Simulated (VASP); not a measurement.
Write the native input for VASP 6.6.1 that does the following.

* Task: relaxation of cell and atoms
* Functional: PBEsol
* Potentials or basis: VASP PAW PBE potentials, release 64 (C, O)
* Cutoff: 600 eV
* k mesh: 6 × 6 × 6
* Occupations: gaussian, width 0.01 eV
* Spin: no spin polarisation
* Dipole correction: no
* Further INCAR settings: ALGO = Normal; EDIFF = 1e-07; IBRION = 2; EDIFFG = -0.02; NSW = 60; ISIF = 3

The structure of CO2 lies in POSCAR:

```
CO2
1.0
   -1.9747270000      1.9747270000      3.0140580000
    1.9747270000     -1.9747270000      3.0140580000
    1.9747270000      1.9747270000     -3.0140580000
C O
2 4
Direct
    0.7500000000      0.2500000000      0.5000000000
    0.0000000000      0.0000000000      0.0000000000
    0.7097980000      0.1250000000      0.0847980000
    0.0402020000      0.6250000000      0.9152020000
    0.3750000000      0.2902020000      0.4152020000
    0.8750000000      0.9597980000      0.5847980000
```

One way to write it, as run:

INCAR

```
PREC = Accurate
ENCUT = 600
EDIFF = 1E-7
ISMEAR = 0
SIGMA = 0.01
LREAL = False
LASPH = True
NELM = 100
ALGO = Normal
ISIF = 3
LWAVE = False
LCHARG = False
GGA = PS
IBRION = 2
NSW = 60
EDIFFG = -0.02
```

KPOINTS

```
regular mesh
0
Gamma
  6 6 6
```

Potentials or basis: VASP PAW PBE potentials, release 64 (C, O).

Command:

```sh
$ cat potpaw_PBE.64/C/POTCAR potpaw_PBE.64/O/POTCAR > POTCAR
$ mpirun -np 1 vasp_std > vasp.out
```

It gave:

| Quantity | Value |
| --- | --- |
| Relaxed volume | 7.62 Å³/atom |
| Relaxed cell | a = 4.063 Å, b = 4.063 Å, c = 4.063 Å, α = 122.23°, β = 122.23°, γ = 86.18° |
| Space group after relaxing (to 0.1 Å) | I-42d (No. 122) |
| Energy gained by relaxing | 3.6 meV/atom |
| Ionic steps | 5 |
| Pressure after relaxing | -0.1 GPa |
| Largest force after relaxing | 0.006 eV/Å |
| Band gap on the k mesh | 7.55 eV (least direct gap 7.99 eV) |

Caveat: the PAW data sets were made with another functional, which shifts forces and pressure a little.

Run time: 2.4 min on 1 thread of Intel Xeon 8481C, on a shared host, peak memory 0.21 GiB.
